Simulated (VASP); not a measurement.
# TaH (Immm) in VASP: single point with PBE

Aim: the single point of TaH with PBE.

Everything below comes from runs of VASP 6.6.1. Logs are shortened: lines on timing, memory, paths and dates and some standing lists are left out, and cuts for length are marked.

### Step 1. The cell of the first run

It takes space group Immm (No. 71, orthorhombic). The conventional cell has a = 2.872 Å, b = 3.099 Å, c = 4.526 Å, α = 90.00°, β = 90.00°, γ = 90.00°. Within 2.9 Å of Ta (site symmetry mmm) lie 6 H at 2.11 to 2.26 Å and 2 Ta at 2.87 Å. H (site symmetry mmm) has 6 Ta at 2.11 to 2.26 Å and 2 H at 2.87 Å within 2.9 Å.

The cell was generated, and may not be a known phase.

### Step 2. Single point, PBE

The input, INCAR:

```
ALGO     = Normal         # electronic algorithm
EDIFF    = 1E-6           # SCF threshold, eV
ENCUT    = 500            # plane-wave cutoff, eV
GGA      = PE             # functional
GGA_COMPAT= F            
ISIF     = 2              # what is computed and relaxed
ISMEAR   = 0              # smearing method
LASPH    = T              # aspherical terms in the spheres
LCHARG   = F              # write CHGCAR
LREAL    = F              # projectors in reciprocal space
LWAVE    = F              # write WAVECAR
NBANDS   = 13             # bands
NELM     = 120            # most SCF steps
PREC     = Accurate       # precision mode
SIGMA    = 0.2            # smearing width, eV
```

The input, KPOINTS:

```
k-points
0
Gamma
  8 8 8
```

The input, POSCAR:

```
TaH
1.0
   -1.4362074221      1.5494274935      2.2630757240
    1.4362074221     -1.5494274935      2.2630757240
    1.4362074221      1.5494274935     -2.2630757240
Ta H
1 1
Direct
    0.5000000000      0.5000000000      0.0000000000
    0.0000000000      0.0000000000      0.0000000000
```

Potentials or basis: VASP PAW PBE potentials, release 64 (Ta_pv, H).

The run is started by

```sh
> cat potpaw_PBE.64/Ta_pv/POTCAR potpaw_PBE.64/H/POTCAR > POTCAR
> mpirun -np 1 vasp_std > vasp.out
```

OUTCAR:

```text
EDIFF = 1E-6
   ENCUT = 500
   GGA = PE
   ISIF = 2
   ISMEAR = 0
   LASPH = T
   LREAL = F
   NELM = 120
   PREC = Accurate

 ion  position               nearest neighbor table
   1  0.500  0.500  0.000-   2 2.11   2 2.11   2 2.11   2 2.11
   2  0.000  0.000  0.000-   1 2.11   1 2.11   1 2.11   1 2.11

  LATTYP: Found a body centered orthorhombic cell.
 ALAT       =     2.8724148442
 B/A-ratio  =     1.0788326739
 C/A-ratio  =     1.5757304197

  Lattice vectors:

 A1 = (  -1.4362074221,   1.5494274935,   2.2630757240)
 A2 = (   1.4362074221,  -1.5494274935,   2.2630757240)
 A3 = (   1.4362074221,   1.5494274935,  -2.2630757240)

Analysis of symmetry for initial positions (statically):
=====================================================================
 Subroutine PRICEL returns:
 Original cell was already a primitive cell.

 Routine SETGRP: Setting up the symmetry group for a
 body centered orthorhombic supercell.

 Subroutine GETGRP returns: Found  8 space group operations
 (whereof  8 operations were pure point group operations)
 out of a pool of  8 trial point group operations.

The static configuration has the point symmetry D_2h.

Analysis of symmetry for dynamics (positions and initial velocities):
=====================================================================
 Subroutine PRICEL returns:
 Original cell was already a primitive cell.

 Routine SETGRP: Setting up the symmetry group for a
 body centered orthorhombic supercell.

 Subroutine GETGRP returns: Found  8 space group operations
 (whereof  8 operations were pure point group operations)
 out of a pool of  8 trial point group operations.

The dynamic configuration has the point symmetry D_2h.

 Subroutine INISYM returns: Found  8 space group operations
 (whereof  8 operations are pure point group operations),
 and found     1 'primitive' translations

----------------------------------------------------------------------------------------

                                     Primitive cell

  volume of cell :      20.1441

  direct lattice vectors                    reciprocal lattice vectors
    -1.436207422  1.549427494  2.263075724     0.000000000  0.322699837  0.220938254
     1.436207422 -1.549427494  2.263075724     0.348139128  0.000000000  0.220938254
     1.436207422  1.549427494 -2.263075724     0.348139128  0.322699837  0.000000000

  length of vectors
     3.095953658  3.095953658  3.095953658     0.391086815  0.412328225  0.474695732

  position of ions in fractional coordinates (direct lattice)
     0.500000000  0.500000000  0.000000000
     0.000000000  0.000000000  0.000000000

  ion indices of the primitive-cell ions
   primitive index   ion index
                 1           1
                 2           2

----------------------------------------------------------------------------------------

 KPOINTS: k-points

Automatic generation of k-mesh.
 Grid dimensions read from file:
 generate k-points for:    8    8    8

 Generating k-lattice:

  Cartesian coordinates                     Fractional coordinates (reciprocal lattice)
     0.000000000  0.040337480  0.027617282     0.125000000 -0.000000000  0.000000000
     0.043517391  0.000000000  0.027617282     0.000000000  0.125000000  0.000000000
     0.043517391  0.040337480  0.000000000     0.000000000 -0.000000000  0.125000000

  Length of vectors
     0.048885852  0.051541028  0.059336966

  Shift w.r.t. Gamma in fractional coordinates (k-lattice)
     0.000000000  0.000000000  0.000000000

 Subroutine IBZKPT returns following result:
 ===========================================

 Found     95 irreducible k-points:

 Following reciprocal coordinates:
            Coordinates               Weight
  0.000000  0.000000  0.000000      1.000000
  0.125000  0.000000 -0.000000      4.000000
  0.250000  0.000000 -0.000000      4.000000
  0.375000  0.000000  0.000000      4.000000
  0.500000  0.000000 -0.000000      2.000000
  0.000000  0.125000  0.000000      4.000000
[... 16 lines left out ...]
  0.125000  0.375000  0.000000      8.000000
  0.250000  0.375000  0.000000      8.000000
 [... further k-points ...]
   k-points           NKPTS =     95   k-points in BZ     NKDIM =     95   number of bands    NBANDS=     13
   number of dos      NEDOS =    301   number of ions     NIONS =      2
   total plane-waves  NPLWV =  13824
   dimension x,y,z NGX =    24 NGY =   24 NGZ =   24
   dimension x,y,z NGXF=    48 NGYF=   48 NGZF=   48
   ions per type =               1   1
   NGX,Y,Z   is equivalent  to a cutoff of  12.89, 12.89, 12.89 a.u.
   NGXF,Y,Z  is equivalent  to a cutoff of  25.77, 25.77, 25.77 a.u.
 SYSTEM =  unknown system
   PREC   = accura    normal or accurate (medium, high low for compatibility)
   ISTART =      0    job   : 0-new  1-cont  2-samecut
   ICHARG =      2    charge: 1-file 2-atom 10-const
   ISPIN  =      1    spin polarized calculation?
   LNONCOLLINEAR =      F non collinear calculations
   LSORBIT =      F    spin-orbit coupling
   LASPH  =      T    aspherical Exc in radial PAW
   ENCUT  =  500.0 eV  36.75 Ry    6.06 a.u.   5.64  5.64  5.64*2*pi/ulx,y,z
   NELM   =    120;   NELMIN=  2; NELMDL= -5     # of ELM steps
   EDIFF  = 0.1E-05   stopping-criterion for ELM
   LREAL  =      F    real-space projection
   EDIFFG = 0.1E-04   stopping-criterion for IOM
   NSW    =      0    number of steps for IOM
   IBRION =     -1    ionic relax: 0-MD 1-quasi-New 2-CG
   NFREE  =      0    steps in history (QN), initial steepest desc. (CG)
   ISIF   =      2    stress and relaxation
   ISYM   =      2    0-nonsym 1-usesym 2-fastsym
   POTIM  = 0.5000    time-step for ionic-motion
   TEBEG  =    0.0;   TEEND  =   0.0 temperature during run
   PSTRESS=    0.0 pullay stress
   NELECT =      12.0000    total number of electrons
   NUPDOWN=      -1.0000    fix difference up-down
   EMIN   =  10.00;   EMAX   =-10.00  energy-range for DOS
   EFERMI =   0.00;   METHOD = LEGACY
   ISMEAR =     0;   SIGMA  =   0.20  broadening in eV -4-tet -1-fermi 0-gaus
   EFERMI_NEDOS =   21; number of points for ismear=-14 and -15
   IALGO  =     38    algorithm
   IMIX   =      4    mixing-type and parameters
     AMIX     =   0.40;   BMIX     =  1.00
     AMIX_MAG =   1.60;   BMIX_MAG =  1.00
  volume/ion in A,a.u.               =      10.07        67.97
  Fermi-wavevector in a.u.,A,eV,Ry     =   1.377482  2.603064 25.816483  1.897458
  Thomas-Fermi vector in A             =   2.502632
   LORBIT       =      0    0 simple, 1 ext, 2 COOP (PROOUT), +10 PAW based schemes
   GGA     = PE    functional components
   LHFCALC =     F    Hartree Fock is set to
   AEXX    =    0.0000 exact exchange contribution
   IVDW    =     0    specifies the selected vdW correction
   LEPSILON=     F    determine dielectric tensor
   LRPA    =     F    only Hartree local field effects (RPA)
 non-spin polarized calculation
 Gauss-broadening in eV      SIGMA  =   0.20
  energy-cutoff  :      500.00
  volume of cell :       20.14
 maximum number of plane-waves:       521
   NGX = 11   NGY = 11   NGZ = 11

 number of electron      12.0000001 magnetization

 Free energy of the ion-electron system (eV)
  ---------------------------------------------------
  ext. energy  EPLUGINS =         0.00000000
  ---------------------------------------------------
  free energy    TOTEN  =       -15.31267258 eV

  energy without entropy =      -15.30135607  energy(sigma->0) =      -15.30701433

 E-fermi :   6.2260     XC(G=0): -12.5840

 val. band max:        6.1276800859   @ k =   0.0000   0.1250   0.0000
 cond. band min:       6.2398824418   @ k =  -0.1250   0.2500   0.1250
 fundamental gap:      0.1122023559
 Fermi energy:         6.2260357845

 k-point     1 :       0.0000    0.0000    0.0000
  band No.  band energies     occupation
      1     -27.9466      2.00000
      2     -27.8877      2.00000
      3     -27.7157      2.00000
      4      -4.9247      2.00000
      5       5.4857      2.00000
      6       5.8501      1.99215
      7       7.1726      0.00000
      8       7.9900      0.00000
      9       9.4262      0.00000
     10      14.6096      0.00000
     11      17.6470      0.00000
     12      19.3836      0.00000
     13      19.8159      0.00000

 k-point     2 :       0.1250    0.0000   -0.0000
  band No.  band energies     occupation
      1     -28.0537      2.00000
      2     -27.9179      2.00000
      3     -27.7264      2.00000
      4      -4.4195      2.00000
      5       5.2109      2.00000
      6       5.7572      1.99908
      7       7.3846      0.00000
      8       7.8881      0.00000
      9       9.1732      0.00000
     10      13.3122      0.00000
     11      18.8075      0.00000
     12      20.1151      0.00000
     13      20.4035      0.00000

 k-point     3 :       0.2500    0.0000   -0.0000
  band No.  band energies     occupation
      1     -28.3331      2.00000
      2     -27.9600      2.00000
      3     -27.7519      2.00000
      4      -3.0574      2.00000
      5       4.0472      2.00000
      6       5.5200      2.00000
      7       7.3836      0.00000
      8       8.5030      0.00000
      9       9.3574      0.00000
     10      11.9695      0.00000
     11      20.1011      0.00000
     12      20.3392      0.00000
     13      23.0385      0.00000
[... 305 lines left out ...]
 k-point    23 :       0.1250    0.3750    0.0000
  band No.  band energies     occupation
      1     -28.6449      2.00000
      2     -28.0992      2.00000
      3     -28.0166      2.00000
      4      -0.4121      2.00000
      5       2.2953      2.00000
      6       5.4747      2.00000
      7       5.8877      1.98325
      8       9.9731      0.00000
      9      11.0869      0.00000
     10      13.1493      0.00000
     11      16.7606      0.00000
     12      20.1177      0.00000
     13      21.1616      0.00000

 k-point    24 :       0.2500    0.3750    0.0000
  band No.  band energies     occupation
      1     -28.5786      2.00000
      2     -28.2785      2.00000
      3     -28.0695      2.00000
      4      -0.6057      2.00000
      5       2.6253      2.00000
      6       5.3350      2.00000
      7       6.9146      0.00000
      8      10.1145      0.00000
      9      11.1006      0.00000
     10      14.2652      0.00000
     11      17.1815      0.00000
     12      19.4570      0.00000
     13      20.1216      0.00000

 [... further k-points ...]
[... 5 lines left out ...]
  --------------------------------------------------------------------------------------
  -------------------------------------------------------------------------------------
  Total        0.0555671     -0.0112469     -0.0160628      0.0000000      0.0000000      0.0000000
  in kB        4.4195814     -0.8945327     -1.2775661      0.0000000      0.0000000      0.0000000
  external PRESSURE =       0.7491609 kB  Pullay stress =       0.0000000 kB

 VOLUME and BASIS-vectors are now :
 -----------------------------------------------------------------------------
  energy-cutoff  :      500.00
  volume of cell :       20.14
      direct lattice vectors                 reciprocal lattice vectors
    -1.436207422  1.549427494  2.263075724     0.000000000  0.322699837  0.220938254
     1.436207422 -1.549427494  2.263075724     0.348139128  0.000000000  0.220938254
     1.436207422  1.549427494 -2.263075724     0.348139128  0.322699837  0.000000000

 POSITION                                       TOTAL-FORCE (eV/Angst)
 -----------------------------------------------------------------------------------
      0.00000      0.00000      2.26308        -0.000000      0.000000      0.000000
      0.00000      0.00000      0.00000         0.000000      0.000000     -0.000000
 -----------------------------------------------------------------------------------
    total drift:                               -0.000000      0.000000      0.000000

  FREE ENERGIE OF THE ION-ELECTRON SYSTEM (eV)
  ---------------------------------------------------
  free  energy   TOTEN  =       -15.3126725829 eV

  energy  without entropy=      -15.3013560710  energy(sigma->0) =      -15.30701433
```

Run time: 5.9 s. Hardware: 1 thread of Intel Xeon 8481C, shared host; peak memory 0.16 GiB.

What came out:

```yaml
Free_energy: -15.3127 eV
Pressure: 0.1 GPa
Band_gap_on_the_k_mesh: zero (bands 6 and 7 overlap by 2.60 eV)
```

Caveat: spin-orbit coupling is left out, which moves the levels of the heavy elements.

The gap in the log of VASP goes by the Fermi energy; the results here count the filled bands.